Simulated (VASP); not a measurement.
Input of a VASP 6.6.1 run:

The input INCAR:

```
PREC = Accurate ; ENCUT = 600
EDIFF = 1E-6 ; ISMEAR = 0
SIGMA = 0.1 ; LREAL = False
LASPH = True ; NELM = 120
ALGO = Normal ; ISIF = 2
LWAVE = False ; LCHARG = False
GGA = B5 ; ALDAX = 1.0
AGGAX = 1.0 ; AGGAC = 1.0
ALDAC = 0.0 ; ISYM = 0
NBANDS = 23 ; GGA_COMPAT = False
```

KPOINTS

```
Automatic mesh
0
Gamma
  4 5 2
```

The input POSCAR:

```
CuNiAu
1.0
    2.7458229106      0.0000000000      0.0000000000
   -1.3729114553      2.3779523948      0.0000000000
    0.0000000000      0.0000000000      6.3409791168
Cu Ni Au
1 1 1
Direct
    0.0000000000      0.0000000000      0.3509230000
    0.6666666667      0.3333333333      0.6512210000
    0.3333333333      0.6666666667      0.9978560000
```

Potentials or basis: VASP PAW PBE potentials, release 64 (Cu, Ni, Au).

The run is started by

```sh
$ cat potpaw_PBE.64/Cu/POTCAR potpaw_PBE.64/Ni/POTCAR potpaw_PBE.64/Au/POTCAR > POTCAR
$ mpirun -np 1 vasp_std > vasp.out
```

Question: Estimate the band gap on the k mesh.

Answer: Zero (bands 16 and 17 overlap by 2.72 eV).

Question: What does it give for the largest force?

Answer: 0.151 eV/Å.

Question: Estimate the pressure.

Answer: 11.6 GPa.

Stress tensor (GPa, compression positive):
```
 9.22  0.31  0.32
 0.31 16.03  0.77
 0.32  0.77  9.57
```

Caveat: the k points lie up to 0.61 Å⁻¹ apart, too coarse for converged energies and pressures of a metal; the PAW data sets were made with another functional, which shifts forces and pressure a little; spin-orbit coupling is left out, which moves the levels of the heavy elements. Spin polarisation is off, so any magnetic state and its effect on volume and gap are missing.

Time and hardware: the BLYP single point behind this (3 atoms in its input) took 60 s of wall time on one MPI rank of Intel Xeon 8481C. The host was shared with other jobs.
